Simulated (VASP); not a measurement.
# Si5Br (f.lda) in VASP: relaxation of the atoms with LDA

Aim: the relaxation of the atoms of Si5Br (f.lda) with LDA.

Program: VASP 6.6.1. These are calculated values, not measurements. Logs are shortened: lines on timing, memory, paths and dates and some standing lists are left out, and cuts for length are marked.

## 1. The cell of the first run

The cell holds a slab with vacuum, 24 atoms: a = 7.639 Å, b = 3.819 Å, c = 30.338 Å, α = 90.00°, β = 90.00°, γ = 90.00°.

## 2. Relaxation of the atoms, LDA

Contents of INCAR:

```
SYSTEM = Si5Br
PREC     = Accurate       ! precision mode
ENCUT    = 520            ! plane-wave cutoff, eV
EDIFF    = 1E-6           ! SCF threshold, eV
ISMEAR   = 0              ! smearing method
SIGMA    = 0.03           ! smearing width, eV
LREAL    = Auto         
LASPH    = .True.         ! aspherical terms in the spheres
NELM     = 100            ! most SCF steps
ALGO     = Normal         ! electronic algorithm
ISIF     = 2              ! what is computed and relaxed
LWAVE    = .False.        ! write WAVECAR
LCHARG   = .False.        ! write CHGCAR
LDIPOL   = .True.       
IDIPOL   = 3            
DIPOL    = 0.5 0.5 0.500
GGA      = CA             ! functional
IBRION   = 2              ! ionic algorithm
NSW      = 80             ! ionic steps
EDIFFG   = -0.08          ! ionic threshold
```

Contents of KPOINTS:

```
regular mesh
0
Gamma
  3 5 1
  0 0 0
```

Contents of POSCAR:

```
Si5Br
1.0
    7.6388262877      0.0000000000      0.0000000000
    0.0000000000      3.8194131438      0.0000000000
    0.0000000000      0.0000000000     30.3382981710
Si Br
20 4
Direct
   -0.0942553179      0.0000000000      0.2997036930
    0.5942553179      1.0000000000      0.2997036930
    0.5000000000      0.5000000000      0.3442139834
    0.0000000000      0.5000000000      0.3442139834
    0.2500000000      0.5000000000      0.3887242739
    0.7500000000      0.5000000000      0.3887242739
    0.7500000000      1.0000000000      0.4332345643
    0.2500000000      0.0000000000      0.4332345643
    0.5000000000      0.0000000000      0.4777448548
    0.0000000000      0.0000000000      0.4777448548
    0.0000000000      0.5000000000      0.5222551452
    0.5000000000      0.5000000000      0.5222551452
    0.7500000000      0.5000000000      0.5667654357
    0.2500000000      0.5000000000      0.5667654357
    0.2500000000      0.0000000000      0.6112757261
    0.7500000000      0.0000000000      0.6112757261
    0.0000000000      0.0000000000      0.6557860166
    0.5000000000      0.0000000000      0.6557860166
    0.4057446821      0.5000000000      0.7002963070
    0.0942553179      0.5000000000      0.7002963070
    0.5147273934      0.5000000000      0.7692685344
   -0.0147273934      0.5000000000      0.7692685344
    0.0147273934      0.0000000000      0.2307314656
    0.4852726066      1.0000000000      0.2307314656
```

Potentials or basis: VASP PAW LDA potentials, release 64 (Si, Br).

On the command line:

```sh
$ cat potpaw_LDA.64/Si/POTCAR potpaw_LDA.64/Br/POTCAR > POTCAR
$ mpirun -np 1 vasp_std > vasp.out
```

OUTCAR:

```text
SYSTEM = Si5Br
   PREC = Accurate
   ENCUT = 520
   EDIFF = 1E-6
   ISMEAR = 0
   LREAL = Auto
   LASPH = .True.
   NELM = 100
   ISIF = 2
   GGA = CA
   IBRION = 2
   NSW = 80
   EDIFFG = -0.08

 ion  position               nearest neighbor table
   1  0.906  0.000  0.300-  23 2.25   2 2.38   4 2.45   4 2.45
   2  0.594  0.000  0.300-  24 2.25   1 2.38   3 2.45   3 2.45
   3  0.500  0.500  0.344-   5 2.34   6 2.34   2 2.45   2 2.45
   4  0.000  0.500  0.344-   5 2.34   6 2.34   1 2.45   1 2.45
   5  0.250  0.500  0.389-   8 2.34   8 2.34   3 2.34   4 2.34
   6  0.750  0.500  0.389-   7 2.34   7 2.34   3 2.34   4 2.34
[... 12 lines left out ...]
  19  0.406  0.500  0.700-  21 2.25  20 2.38  18 2.45  18 2.45
  20  0.094  0.500  0.700-  22 2.25  19 2.38  17 2.45  17 2.45
  21  0.515  0.500  0.769-  19 2.25
  22  0.985  0.500  0.769-  20 2.25
  23  0.015  0.000  0.231-   1 2.25
  24  0.485  0.000  0.231-   2 2.25

  LATTYP: Found a simple orthorhombic cell.
 ALAT       =     3.8194131438
 B/A-ratio  =     2.0000000000
 C/A-ratio  =     7.9431831616

  Lattice vectors:

 A1 = (   0.0000000000,  -3.8194131438,   0.0000000000)
 A2 = (   7.6388262877,   0.0000000000,   0.0000000000)
 A3 = (   0.0000000000,   0.0000000000,  30.3382981710)

Analysis of symmetry for initial positions (statically):
=====================================================================
 Subroutine PRICEL returns:
 Original cell was already a primitive cell.

 Routine SETGRP: Setting up the symmetry group for a
 simple orthorhombic supercell.

 Subroutine GETGRP returns: Found  8 space group operations
 (whereof  2 operations were pure point group operations)
 out of a pool of  8 trial point group operations.

The static configuration has the point symmetry C_1h.
 The point group associated with its full space group is D_2h.

Analysis of symmetry for dynamics (positions and initial velocities):
=====================================================================
 Subroutine PRICEL returns:
 Original cell was already a primitive cell.

 Routine SETGRP: Setting up the symmetry group for a
 simple orthorhombic supercell.

 Subroutine GETGRP returns: Found  8 space group operations
 (whereof  2 operations were pure point group operations)
 out of a pool of  8 trial point group operations.

The dynamic configuration has the point symmetry C_1h.
 The point group associated with its full space group is D_2h.

 Subroutine INISYM returns: Found  8 space group operations
 (whereof  2 operations are pure point group operations),
[... 150 lines left out ...]
   LEPSILON=     F    determine dielectric tensor
   LRPA    =     F    only Hartree local field effects (RPA)
 conjugate gradient relaxation of ions
 non-spin polarized calculation
 Gauss-broadening in eV      SIGMA  =   0.03
  energy-cutoff  :      520.00
  volume of cell :      885.15
 maximum number of plane-waves:     23898
 NGX is ok and might be reduce to    60
   NGX = 29   NGY = 15   NGZ =113

--------------------------------------- Ionic step        1  -------------------------------------------

 number of electron     108.0000003 magnetization

 Free energy of the ion-electron system (eV)
  ---------------------------------------------------
  ext. energy  EPLUGINS =         0.00000000
  ---------------------------------------------------
  free energy    TOTEN  =      -129.20122289 eV

  energy without entropy =     -129.20122289  energy(sigma->0) =     -129.20122289

------------------------ aborting loop because EDIFF is reached ----------------------------------------

  FORCE on cell =-STRESS in cart. coord.  units (eV):
  Direction    XX          YY          ZZ          XY          YZ          ZX
  --------------------------------------------------------------------------------------
  -------------------------------------------------------------------------------------
  Total       -5.0547540     -4.3572380    -11.6360056      0.0000000      0.0000000      0.0000000
  in kB       -9.1494739     -7.8869190    -21.0620199      0.0000000      0.0000000      0.0000000
  external PRESSURE =     -12.6994709 kB  Pullay stress =       0.0000000 kB
[... 155 lines left out ...]
  FREE ENERGIE OF THE ION-ELECTRON SYSTEM (eV)
  ---------------------------------------------------
  free  energy   TOTEN  =      -129.6908900507 eV

  energy  without entropy=     -129.6908900507  energy(sigma->0) =     -129.69089005

 dipolmoment           0.000000      0.000000     -0.000000 electrons x Angstroem

[... ionic steps 4 to 11 ...]

--------------------------------------- Ionic step       12  -------------------------------------------

 number of electron     108.0000002 magnetization

------------------------ aborting loop because EDIFF is reached ----------------------------------------
[... 111 lines left out ...]
--------------------------------------- Ionic step       14  -------------------------------------------

 number of electron     108.0000004 magnetization

 dipolmoment           0.000000      0.000000      0.000000 electrons x Angstroem

 Free energy of the ion-electron system (eV)
  ---------------------------------------------------
  ext. energy  EPLUGINS =         0.00000000
  ---------------------------------------------------
  free energy    TOTEN  =      -129.91984451 eV

  energy without entropy =     -129.91984451  energy(sigma->0) =     -129.91984451

 E-fermi :   0.4525     XC(G=0):  -5.9263

 val. band max:        0.3149017558   @ k =   0.3333   0.0000   0.0000
 cond. band min:       1.0693986563   @ k =   0.0000   0.0000   0.0000
 fundamental gap:      0.7544969006
 Fermi energy:         0.4525268057

 k-point     1 :       0.0000    0.0000    0.0000
  band No.  band energies     occupation
      1     -14.8495      2.00000
      2     -14.8495      2.00000
      3     -14.6289      2.00000
      4     -14.6289      2.00000
      5     -11.3940      2.00000
      6     -11.0373      2.00000
[... 403 lines left out ...]
     65       3.1352      0.00000
     66       3.5229      0.00000
 [bands above 66 left out]

------------------------ aborting loop because EDIFF is reached ----------------------------------------

 vacuum level on the upper side and lower side of the slab       (xc-potential included)        -0.009        -0.009

  FORCE on cell =-STRESS in cart. coord.  units (eV):
  Direction    XX          YY          ZZ          XY          YZ          ZX
  --------------------------------------------------------------------------------------
  -------------------------------------------------------------------------------------
  Total       -3.4428601      0.3801293     -2.4906766     -0.0000000      0.0000000      0.0000000
  in kB       -6.2318281      0.6880617     -4.5083066     -0.0000000      0.0000000      0.0000000
  external PRESSURE =      -3.3506910 kB  Pullay stress =       0.0000000 kB
[... 39 lines left out ...]
  FREE ENERGIE OF THE ION-ELECTRON SYSTEM (eV)
  ---------------------------------------------------
  free  energy   TOTEN  =      -129.9198445094 eV

  energy  without entropy=     -129.9198445094  energy(sigma->0) =     -129.91984451

 reached required accuracy - stopping structural energy minimisation

 vacuum level on the upper side and lower side of the slab         5.999         5.999
```

CONTCAR:

```text
Si5Br
   1.00000000000000
     7.6388262876999997    0.0000000000000000    0.0000000000000000
     0.0000000000000000    3.8194131437999999    0.0000000000000000
     0.0000000000000000    0.0000000000000000   30.3382981710000017
  Si              Br
    20     4
Direct
     0.9071662951598024    0.0000000000000000    0.3034795900964087
     0.5928337048401976    1.0000000000000000    0.3034795900964087
     0.5119765516136796    0.5000000000000000    0.3431761827941029
     0.9880234483863204    0.5000000000000000    0.3431761827941029
     0.2500000000000000    0.5000000000000000    0.3844750810393258
     0.7500000000000000    0.5000000000000000    0.3918765269696607
[... 16 lines left out ...]
     0.0018730468579566    1.0000000000000000    0.2344938365781910
     0.4981269531420433    1.0000000000000000    0.2344938365781910

  0.00000000E+00  0.00000000E+00  0.00000000E+00
  0.00000000E+00  0.00000000E+00  0.00000000E+00
  0.00000000E+00  0.00000000E+00  0.00000000E+00
  0.00000000E+00  0.00000000E+00  0.00000000E+00
  0.00000000E+00  0.00000000E+00  0.00000000E+00
  0.00000000E+00  0.00000000E+00  0.00000000E+00
[... 16 lines left out ...]
  0.00000000E+00  0.00000000E+00  0.00000000E+00
  0.00000000E+00  0.00000000E+00  0.00000000E+00
```

Wall time 36 min (1 thread of Intel Xeon 6975P-C (Granite Rapids), shared host); peak memory 0.73 GiB.

Results:

```yaml
Free_energy: -129.9198 eV
Energy_gained_by_relaxing: 29.9 meV/atom
Ionic_steps: 14
Largest_force_after_relaxing: 0.050 eV/Å
Band_gap_on_the_k_mesh: 0.75 eV, indirect (least direct gap 0.79 eV)
```

Forces on the atoms (eV/Å):
```
Si   0.005  0.000  0.038
Si  -0.005  0.000  0.038
Si  -0.021  0.000  0.033
Si   0.021  0.000  0.033
Si   0.000  0.000  0.019
Si   0.000  0.000 -0.049
Si   0.000  0.000 -0.050
Si   0.000  0.000  0.033
Si  -0.003  0.000 -0.008
Si   0.003  0.000 -0.008
Si  -0.003  0.000  0.008
Si   0.003  0.000  0.008
Si   0.000  0.000 -0.033
Si   0.000  0.000  0.050
Si   0.000  0.000  0.049
Si   0.000  0.000 -0.019
Si  -0.021  0.000 -0.033
Si   0.021  0.000 -0.033
Si   0.005  0.000 -0.038
Si  -0.005  0.000 -0.038
Br  -0.003  0.000 -0.035
Br   0.003  0.000 -0.035
Br  -0.003  0.000  0.035
Br   0.003  0.000  0.035
```

The path:
```
step  energy change (eV)  largest force (eV/Å)  pressure (GPa)
   1              0.0000                1.5323           -1.27
   2             -0.4796                0.7139           -1.03
   3             -0.4897                0.7502           -0.97
   4             -0.5790                0.3433           -0.88
   5             -0.6346                0.5711           -0.68
   6             -0.6826                0.1480           -0.58
   7             -0.6841                0.1746           -0.56
   8             -0.6962                0.1203           -0.49
   9             -0.6965                0.1492           -0.47
  10             -0.7055                0.1053           -0.49
  11             -0.7062                0.1167           -0.49
  12             -0.7139                0.0828           -0.43
  13             -0.7149                0.1034           -0.40
  14             -0.7186                0.0499           -0.34
```

Final structure:
```
Si Br
1.0
     7.63883    0.00000    0.00000
     0.00000    3.81941    0.00000
     0.00000    0.00000   30.33830
Si Br
20 4
Cartesian
  6.9297 0.0000 9.2071
  4.5286 3.8194 9.2071
  3.9109 1.9097 10.4114
  7.5473 1.9097 10.4114
  1.9097 1.9097 11.6643
  5.7291 1.9097 11.8889
  5.7291 3.8194 13.2058
  1.9097 3.8194 13.0626
  3.8015 0.0000 14.4913
  0.0179 3.8194 14.4913
  7.6209 1.9097 15.8470
  3.8373 1.9097 15.8470
  5.7291 1.9097 17.2757
  1.9097 1.9097 17.1325
  1.9097 3.8194 18.4494
  5.7291 3.8194 18.6740
  0.0915 0.0000 19.9269
  3.7279 0.0000 19.9269
  3.1103 1.9097 21.1312
  0.7091 1.9097 21.1312
  3.8337 1.9097 23.2242
  7.6245 1.9097 23.2242
  0.0143 3.8194 7.1141
  3.8051 3.8194 7.1141
```

Caveat: the relaxation stopped at a loose force limit of 0.08 eV/Å, so its end isn't a converged minimum.
